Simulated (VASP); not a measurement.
Wanted: the native input for a VASP 6.6.1 run.

```
Task                   : single point
Functional             : PBE
Potentials or basis    : VASP PAW PBE potentials, release 64 (Re)
Cutoff                 : 520 eV
k mesh                 : 18 × 18 × 6
Occupations            : fermi-dirac, width 0.15 eV
Spin                   : no spin polarisation
Dipole correction      : no
Further INCAR settings : ALGO = Fast; EDIFF = 1e-06; NBANDS = 22
```

The structure of Re lies in POSCAR:

```
Re
1.0
    2.7783604656      0.0000000000      0.0000000000
   -1.3891802328      2.4061307441      0.0000000000
    0.0000000000      0.0000000000      8.9500980733
Re
4
Direct
    0.0000000000      0.0000000000      0.0000000000
    0.3333333333      0.6666666667      0.2500000000
    0.0000000000      0.0000000000      0.5000000000
    0.6666666667      0.3333333333      0.7500000000
```

The input as run:

INCAR

```
SYSTEM = Re
PREC = Accurate
ENCUT = 520
EDIFF = 1E-6
ISMEAR = -1
SIGMA = 0.15
LREAL = .FALSE.
LASPH = .TRUE.
NELM = 100
ALGO = Fast
ISIF = 2
LWAVE = .FALSE.
LCHARG = .FALSE.
GGA = PE
NBANDS = 22
```

KPOINTS

```
Automatic mesh
0
G
  18 18 6
  0 0 0
```

Potentials or basis: VASP PAW PBE potentials, release 64 (Re).

The run is started by

```bash
$ cat potpaw_PBE.64/Re/POTCAR > POTCAR
$ mpirun -np 1 vasp_std > vasp.out
```

It gave:

The pressure is -0.5 GPa and the band gap on the k mesh is zero (bands 14 and 15 overlap by 2.48 eV).

Caveat: spin-orbit coupling is left out, which moves the levels of the heavy elements.

Wall time 2.1 min on 1 thread of Intel(R) Xeon(R) 6975P-C (Granite Rapids) (shared host), peak memory 0.3 GiB.
